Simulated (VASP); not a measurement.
Wanted: the native input for a VASP 6.6.1 run.

- Task: relaxation of cell and atoms
- Functional: PBE
- Potentials or basis: VASP PAW PBE potentials, release 64 (Sn_d, P)
- Cutoff: 500 eV
- k mesh: 10 × 10 × 6
- Occupations: gaussian, width 0.1 eV
- Spin: no spin polarisation
- Dipole correction: no
- Further INCAR settings: ALGO = Normal; EDIFF = 1e-07; IBRION = 2; EDIFFG = -0.01; NSW = 100; ISIF = 3

The structure of SnP5 lies in POSCAR:

```
SnP5
1.0
    4.0835573322      0.0000000000      0.0000000000
    0.0000000000      4.0835573322      0.0000000000
    0.0000000000      0.0000000000      7.3689304762
Sn P
1 5
Direct
    0.0000000000      0.0000000000      0.5000000000
    0.5000000000      0.5000000000      0.8304512113
    0.5000000000      0.5000000000      0.1695487887
    0.5000000000      0.5000000000      0.5000000000
    0.0000000000      0.5000000000      0.0000000000
    0.5000000000      0.0000000000      0.0000000000
```

The cell was generated, and may not be a known phase.

One way to write it, as run:

INCAR

```
  PREC = Accurate
  ENCUT = 500
  EDIFF = 1E-7
  ISMEAR = 0
  SIGMA = 0.1
  LREAL = F
  LASPH = T
  NELM = 120
  ALGO = Normal
  ISIF = 3
  LWAVE = F
  LCHARG = F
  GGA = PE
  IBRION = 2
  NSW = 100
  EDIFFG = -0.01
  GGA_COMPAT = F
  NELMIN = 4
```

KPOINTS

```
regular mesh
0
Gamma
  10 10 6
```

Potentials or basis: VASP PAW PBE potentials, release 64 (Sn_d, P).

Run with:

```bash
$ cat potpaw_PBE.64/Sn_d/POTCAR potpaw_PBE.64/P/POTCAR > POTCAR
$ mpirun -np 1 vasp_std > vasp.out
```

It gave:

* Relaxed volume: 19.96 Å³/atom
* Relaxed cell: a = 3.948 Å, b = 3.948 Å, c = 7.684 Å, α = 90.00°, β = 90.00°, γ = 90.00°
* Space group after relaxing (to 0.1 Å): P4/mmm (No. 123)
* Energy gained by relaxing: 27.5 meV/atom
* Ionic steps: 12
* Pressure after relaxing: 0.0 GPa
* Band gap on the k mesh: zero (an odd number of electrons rules out a gap without spin polarisation)

Caveat: spin-orbit coupling is left out, which moves the levels of the heavy elements; an odd number of electrons without spin polarisation forces a metal; a magnetic or distorted state may lie lower.

Run time: 12 min on 1 thread of Intel(R) Xeon(R) 6975P-C (Granite Rapids), with other jobs on the host, peak memory 0.38 GiB.
